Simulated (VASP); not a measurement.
# CdF2 in VASP: settings compared, part 2 of 2

VASP 6.6.1. The steps go on from the part before.

**4. Single point, r2SCAN (epitaxial 111 strain +0.5%)**

POSCAR

```
CdF2
1.0
   -0.0204487889      2.6871997778      2.6871997778
    2.6871997778     -0.0204487889      2.6871997778
    2.6871997778      2.6871997778     -0.0204487889
Cd F
1 2
Direct
    0.0000000000      0.0000000000      0.0000000000
    0.2503133687      0.2503133687      0.2503133687
    0.7496866313      0.7496866313      0.7496866313
```

INCAR.step1

```
ALGO     = Normal         # electronic algorithm
EDIFF    = 1E-4           # SCF threshold, eV
ENCUT    = 520            # plane-wave cutoff, eV
GGA      = PE             # functional
ISMEAR   = 0              # smearing method
LASPH    = True           # aspherical terms in the spheres
LCHARG   = False          # write CHGCAR
LREAL    = False          # projectors in reciprocal space
LWAVE    = True           # write WAVECAR
NBANDS   = 20             # bands
NELM     = 60             # most SCF steps
PREC     = Accurate       # precision mode
SIGMA    = 0.01           # smearing width, eV
```

INCAR.step2

```
ALGO     = Normal         # electronic algorithm
EDIFF    = 1E-7           # SCF threshold, eV
ENCUT    = 520            # plane-wave cutoff, eV
ISIF     = 2              # what is computed and relaxed
ISMEAR   = 0              # smearing method
ISTART   = 1            
LASPH    = True           # aspherical terms in the spheres
LCHARG   = False          # write CHGCAR
LMIXTAU  = True         
LREAL    = False          # projectors in reciprocal space
LWAVE    = False          # write WAVECAR
METAGGA  = R2SCAN         # meta-GGA
NBANDS   = 20             # bands
NELM     = 60             # most SCF steps
PREC     = Accurate       # precision mode
SIGMA    = 0.01           # smearing width, eV
```

KPOINTS

```
k-points
0
Gamma
  8 8 8
```

Run with:

```bash
> cat potpaw_PBE.64/Cd/POTCAR potpaw_PBE.64/F/POTCAR > POTCAR
> cp INCAR.step1 INCAR
> mpirun -np 1 vasp_std > vasp.out
> cp INCAR.step2 INCAR
> mpirun -np 1 vasp_std > vasp.out
```

Wall time 98 s (1 thread of AMD EPYC 9R45 (Zen 5), shared host); peak memory 0.16 GiB.

It converged, with:

* Free energy: -33.7198 eV
* Pressure: 0.6 GPa
* Largest force: 0.013 eV/Å
* Band gap on the k mesh: 3.74 eV (least direct gap 4.21 eV)

Forces on the atoms (eV/Å):
```
Cd   0.000  0.000  0.000
F    0.008  0.008  0.008
F   -0.008 -0.008 -0.008
```

Stress tensor (GPa, compression positive):
```
0.58 0.22 0.22
0.22 0.58 0.22
0.22 0.22 0.58
```

Levels at points of the mesh, in eV from the valence-band top:
```tsv
k point	band 10	band 11	band 12	band 13	band 14	band 15	band 16	band 17
(0.00, 0.00, 0.00)	-0.97	-0.52	-0.52	-0.48	3.74	13.52	13.52	13.74
(0.50, 0.00, 0.00)	-1.83	-1.83	-0.40	-0.39	7.94	9.67	15.52	15.64
(0.50, 0.50, 0.00)	-2.94	-0.51	-0.10	-0.08	8.84	10.52	12.18	15.19
(0.50, 0.50, 0.50)	-1.84	-1.84	-0.43	-0.43	8.01	9.73	15.50	15.50
```

Caveat: the cell differs from its parent crystal (epitaxial 111 strain +0.5%); the PAW data sets were made with another functional, which shifts forces and pressure a little. A k mesh can miss the band edges.

**5. Single point, r2SCAN (shear xy strain +3.0%)**

POSCAR

```
CdF2
1.0
    0.0404126652      2.6941776783      2.6941776783
    2.6941776783      0.0404126652      2.6941776783
    2.7345903434      2.7345903434     -0.0000000001
Cd F
1 2
Direct
    0.0000000000      0.0000000000      0.0000000000
    0.2483167406      0.2483167406      0.2516832594
    0.7516832594      0.7516832594      0.7483167406
```

INCAR.step1

```
PREC = Accurate
ENCUT = 520
ISMEAR = 0
SIGMA = 0.01
LREAL = False
LASPH = True
NELM = 80
NBANDS = 20
GGA = PE
ALGO = Normal
EDIFF = 1E-4
LWAVE = True
LCHARG = False
```

INCAR.step2

```
PREC = Accurate
ENCUT = 520
EDIFF = 1E-6
ISMEAR = 0
SIGMA = 0.01
LREAL = False
LASPH = True
NELM = 80
ALGO = Normal
ISIF = 2
LWAVE = False
LCHARG = False
METAGGA = R2SCAN
LMIXTAU = True
NBANDS = 20
ISTART = 1
```

KPOINTS

```
Automatic mesh
0
Gamma
  8 8 8
```

Run with:

```bash
> cat potpaw_PBE.64/Cd/POTCAR potpaw_PBE.64/F/POTCAR > POTCAR
> cp INCAR.step1 INCAR
> mpirun -np 1 vasp_std > vasp.out
> cp INCAR.step2 INCAR
> mpirun -np 1 vasp_std > vasp.out
```

It took 2 min on 1 thread of AMD EPYC 9R45 (Zen 5), shared host; peak memory 0.19 GiB.

The run converged. Its results:

```
Free energy            : -33.7163 eV
Pressure               : 1.1 GPa
Largest force          : 0.013 eV/Å
Band gap on the k mesh : 3.75 eV (least direct gap 4.20 eV)
```

Forces on the atoms (eV/Å):
```
Cd   0.000  0.000  0.000
F    0.000  0.000 -0.013
F    0.000  0.000  0.013
```

Stress tensor (GPa, compression positive):
```
 1.06 -0.83  0.00
-0.83  1.06  0.00
 0.00  0.00  1.07
```

Levels at points of the mesh, in eV from the valence-band top:
| k point | band 9 | band 10 | band 11 | band 12 | band 13 | band 14 | band 15 | band 16 | band 17 | band 18 |
| --- | --- | --- | --- | --- | --- | --- | --- | --- | --- | --- |
| (0.00, 0.00, 0.00) | -0.99 | -0.95 | -0.56 | -0.51 | -0.45 | 3.75 | 13.32 | 13.62 | 13.90 | 17.92 |
| (0.50, 0.00, 0.00) | -2.31 | -1.86 | -1.85 | -0.45 | -0.43 | 8.05 | 9.76 | 15.41 | 15.62 | 18.67 |
| (0.50, 0.50, 0.00) | -3.03 | -2.92 | -0.52 | -0.14 | -0.05 | 8.87 | 10.55 | 12.19 | 15.02 | 15.59 |
| (0.00, 0.00, 0.50) | -2.27 | -1.86 | -1.84 | -0.38 | -0.36 | 7.92 | 9.64 | 15.56 | 15.78 | 18.83 |
| (0.50, 0.00, 0.50) | -2.98 | -2.97 | -0.52 | -0.10 | -0.09 | 8.88 | 10.54 | 12.19 | 15.29 | 15.31 |

Caveat: the cell differs from its parent crystal (shear xy strain +3.0%); the PAW data sets were made with another functional, which shifts forces and pressure a little. A k mesh can miss the band edges.

**6. Overview**

| level | cell | smearing | gap on the mesh (eV) | pressure (GPa) | largest force (eV/Å) |
| --- | --- | --- | --- | --- | --- |
| PBE | a = 3.810, b = 3.810, c = 3.867 Å, angles 59.5, 59.5, 59.0°, 3 atoms, shear xy strain +3.0% | fermi-dirac 0.02 eV | 3.07 | 6.3 | 0.02 |
| r2SCAN | a = 3.810, b = 3.858, c = 3.858 Å, angles 59.2, 60.4, 60.4°, 3 atoms, uniaxial x strain +2.5% | gaussian 0.01 eV | 3.63 | -1.8 | - |
| r2SCAN | a = 3.800 Å, angles 60.5°, 3 atoms, epitaxial 111 strain +0.5% | gaussian 0.01 eV | 3.74 | 0.6 | 0.01 |
| r2SCAN | a = 3.810, b = 3.810, c = 3.867 Å, angles 59.5, 59.5, 59.0°, 3 atoms, shear xy strain +3.0% | gaussian 0.01 eV | 3.75 | 1.1 | 0.01 |

Alike in all rows: task single point; potentials or basis VASP PAW PBE potentials, release 64 (Cd, F); no spin polarisation; k mesh 8 × 8 × 8; cutoff (eV) 520.

Caveats: the PAW data sets were made with another functional, which shifts forces and pressure a little (at least some runs); the cell stands under pressure (at least some runs).

Absolute energies hang on the potentials; compare differences alone.
